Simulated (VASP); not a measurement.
Runs of VASP 6.6.1 on AgI. The structure is that of space group P6_3mc (No. 186), or close to it. The cells are those of the table. 

```csv
cell,gap on the mesh (eV),pressure (GPa),largest force (eV/Å)
"a = 4.496, b = 4.496, c = 7.366 Å, angles 90.0, 90.0, 120.0°, 4 atoms",1.85,3.6,0.10
"a = 4.590, b = 4.590, c = 7.520 Å, angles 90.0, 90.0, 120.0°, 4 atoms",1.84,(a),0.08
"a = 4.528, b = 4.528, c = 7.418 Å, angles 90.0, 90.0, 120.0°, 4 atoms",1.85,(b),0.09
"a = 4.680, b = 4.680, c = 7.667 Å, angles 90.0, 90.0, 120.0°, 4 atoms",1.84,-0.7,0.06
"a = 4.559, b = 4.559, c = 7.470 Å, angles 90.0, 90.0, 120.0°, 4 atoms",1.84,1.8,0.09
```

Alike in all rows: task single point; level r2SCAN; potentials or basis VASP PAW PBE potentials, release 64 (I, Ag); no spin polarisation; k mesh 7 × 7 × 4; cutoff (eV) 550; smearing fermi-dirac 0.05 eV.

Q: Fill in the values left out.

A: (a) 1.0; (b) 2.6.

Caveats: the PAW data sets were made with another functional, which shifts forces and pressure a little; spin-orbit coupling is left out, which moves the levels of the heavy elements; the cell stands under pressure (at least some runs).

A k mesh can miss the band edges, and the runs leave out spin-orbit coupling on Ag, I.

Timing: 5 timed runs behind this (r2SCAN single point; inputs of 4 atoms) took 3.3 to 3.7 min of wall time each (median 3.6 min), on one MPI rank of Intel Xeon Platinum 8375C (Ice Lake). Launch command: `mpirun -np 1 vasp_std > vasp.out`. The hosts were shared, so the times are rough.
